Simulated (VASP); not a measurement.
Set up this calculation in VASP 6.6.1, as the native input.

| Property | Result |
| --- | --- |
| Task | single point |
| Functional | PBE |
| Dispersion | D3(BJ) |
| Potentials or basis | VASP PAW PBE potentials, release 64 (H) |
| Cutoff | 400 eV |
| k mesh | 2 × 3 × 1 |
| Occupations | gaussian, width 0.05 eV |
| Spin | no spin polarisation |
| Dipole correction | yes |
| Further INCAR settings | ALGO = Normal; EDIFF = 1e-06; NBANDS = 8; NELMDL = -8 |

The structure of H2 lies in POSCAR:

```
H
1.0
    7.7347822766      0.0000000000      0.0000000000
    0.0000000000      5.4693169988      0.0000000000
    0.0000000000      0.0000000000     24.5510867075
H
2
Direct
    0.5847155848      0.2583595691      0.6465264559
    0.4994336562      0.2272683950      0.6598685397
```

These files were run (other wordings do the same):

INCAR

```
SYSTEM = H
ALGO = Normal ; DIPOL = 0.5 0.5 0.653
EDIFF = 1E-6 ; ENCUT = 400
GGA = PE ; GGA_COMPAT = .False.
IDIPOL = 3 ; ISIF = 2
ISMEAR = 0 ; IVDW = 12
LASPH = .True. ; LCHARG = .True.
LDIPOL = .True. ; LELF = .True.
LREAL = .False. ; LVACPOTAV = .True.
LVHAR = .True. ; LWAVE = .False.
NBANDS = 8 ; NELM = 120
NELMDL = -8 ; PREC = Accurate
SIGMA = 0.05
```

KPOINTS

```
k-points
0
Gamma
  2 3 1
  0 0 0
```

Potentials or basis: VASP PAW PBE potentials, release 64 (H).

The run is started by

```bash
$ cat potpaw_PBE.64/H/POTCAR > POTCAR
$ mpirun -np 1 vasp_std > vasp.out
```

Results of the run:

```json
{"Largest force": "0.173 eV/Å", "Gap between the frontier levels": "10.04 eV (least direct gap 10.04 eV)", "Dispersion energy per atom": "-0.001 eV", "Ionisation potential of the upper face": "10.30 eV"}
```

Run time: 54 s on 1 thread of AMD EPYC 7R13 Processor (Zen 3), with other jobs on the host, peak memory 0.53 GiB.
